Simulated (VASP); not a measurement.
The system is K.

```
CELL_PARAMETERS angstrom
2.43796 -4.04761 0.00000
2.43796 4.04761 0.00000
0.00000 0.00000 7.81180
ATOMIC_POSITIONS crystal
K 0.82061 0.17939 0.25000
K 0.17939 0.82061 0.75000
```

```yaml
Program: VASP 6.6.1
Task: relaxation of cell and atoms
Functional: PBEsol
Potentials_or_basis: VASP PAW PBE potentials, release 64 (K_sv)
Cutoff: 600 eV
k_mesh: 10 × 10 × 6
Occupations: gaussian, width 0.1 eV
Spin: no spin polarisation
```

At the start: pressure -0.3 GPa; volume 77.09 Å³/atom.

How do energy, volume and symmetry change on relaxing?

Over 25 steps the energy falls by 5.5 meV/atom and the volume is 71.25 Å³/atom (-7.6 %); space group Cmcm (No. 63, to 0.1 Å) before, P6_3/mmc (No. 194, to 0.1 Å).

The path:
| step | energy change (eV) | largest force (eV/Å) | pressure (GPa) | volume (Å³) |
| --- | --- | --- | --- | --- |
| 1 | 0.0000 | 0.0019 | -0.26 | 154.17 |
| 2 | -0.0040 | 0.0022 | -0.21 | 151.43 |
| 3 | -0.0102 | 0.0028 | -0.03 | 143.39 |
| 4 | -0.0103 | 0.0029 | 0.00 | 142.19 |
| 5 | -0.0103 | 0.0032 | 0.00 | 142.21 |
| 6 | -0.0104 | 0.0040 | 0.00 | 142.25 |
| 7 | -0.0104 | 0.0062 | 0.00 | 142.32 |
| 8 | -0.0104 | 0.0054 | 0.00 | 142.28 |
| 9 | -0.0104 | 0.0050 | 0.00 | 142.27 |
| 10 | -0.0104 | 0.0054 | 0.01 | 142.34 |
| 11 | -0.0105 | 0.0054 | 0.00 | 142.53 |
| 12 | -0.0105 | 0.0053 | -0.01 | 142.91 |
| 13 | -0.0105 | 0.0064 | -0.02 | 142.89 |
| 14 | -0.0105 | 0.0052 | -0.02 | 142.85 |
| 15 | -0.0105 | 0.0052 | -0.02 | 142.76 |
| 16 | -0.0106 | 0.0053 | -0.01 | 142.59 |
| 17 | -0.0107 | 0.0051 | 0.01 | 142.25 |
| 18 | -0.0107 | 0.0048 | 0.02 | 141.56 |
| 19 | -0.0108 | 0.0044 | 0.02 | 141.57 |
| 20 | -0.0108 | 0.0036 | 0.02 | 141.61 |
| 21 | -0.0109 | 0.0028 | 0.02 | 141.67 |
| 22 | -0.0109 | 0.0011 | 0.01 | 141.79 |
| 23 | -0.0110 | 0.0003 | 0.01 | 142.08 |
| 24 | -0.0110 | 0.0002 | -0.01 | 142.63 |
| 25 | -0.0110 | 0.0002 | 0.00 | 142.50 |

Final structure:
```yaml
crystal:
  lattice:
    - [2.33040, -4.04752, 0.00000]
    - [2.33040, 4.04752, 0.00000]
    - [0.00000, 0.00000, 7.55367]
  atoms:
    - { symbol: K, position: [0.83402, 0.16598, 0.25000] }
    - { symbol: K, position: [0.16598, 0.83402, 0.75000] }
```

Caveat: the PAW data sets were made with another functional, which shifts forces and pressure a little.

Time and hardware: the PBEsol cell relaxation behind this (2 atoms in its input) took 46 min of wall time on one MPI rank of Intel Xeon Platinum 8259CL (Skylake/Cascade Lake). The command was `mpirun -np 1 vasp_std > vasp.out`. The host was shared with other jobs, which can slow a run.
